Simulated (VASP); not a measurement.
## AcSb3: single point with PBEsol

Crystal: AcSb3.

```
Ac Sb
1.0
     5.20013    0.00000    0.00000
     0.00000    5.20013    0.00000
     0.00000    0.00000    5.20013
Ac Sb
1 3
Cartesian
  0.0000 0.0000 0.0000
  0.0000 2.6001 2.6001
  2.6001 2.6001 0.0000
  2.6001 0.0000 2.6001
```

```json
{
  "Program": "VASP 6.6.1",
  "Task": "single point",
  "Functional": "PBEsol",
  "Potentials or basis": "VASP PAW PBE potentials, release 64 (Ac, Sb)",
  "Cutoff": "500 eV",
  "k mesh": "4 × 4 × 4",
  "Occupations": "gaussian, width 0.05 eV",
  "Spin": "no spin polarisation",
  "Dipole correction": "no",
  "Further INCAR settings": "ALGO = Normal; EDIFF = 1e-06; NBANDS = 21"
}
```

```json
{
 "Pressure": "-8.5 GPa",
 "Band gap on the k mesh": "zero (bands 13 and 14 overlap by 2.83 eV)"
}
```

Levels at points of the mesh, in eV from the Fermi level:
| k point | band 10 | band 11 | band 12 | band 13 | band 14 | band 15 | band 16 | band 17 |
| --- | --- | --- | --- | --- | --- | --- | --- | --- |
| (0.00, 0.00, 0.00) | -3.01 | -0.34 | -0.34 | -0.34 | 1.02 | 1.02 | 1.14 | 1.45 |
| (0.50, 0.00, 0.00) | -2.25 | -1.96 | -1.19 | -1.19 | -0.59 | 1.03 | 1.03 | 1.71 |
| (0.50, 0.50, 0.00) | -2.05 | -2.05 | -1.10 | -1.03 | -1.03 | 1.18 | 1.90 | 2.36 |
| (0.50, 0.50, 0.50) | -3.12 | -3.12 | 0.79 | 1.80 | 1.80 | 1.80 | 2.53 | 2.53 |

Wall time 58 s on 1 thread of Intel Xeon 8259CL, with other jobs on the host, peak memory 0.25 GiB.

Caveat: the cell stands under tension; the PAW data sets were made with another functional, which shifts forces and pressure a little; spin-orbit coupling is left out, which moves the levels of the heavy elements.
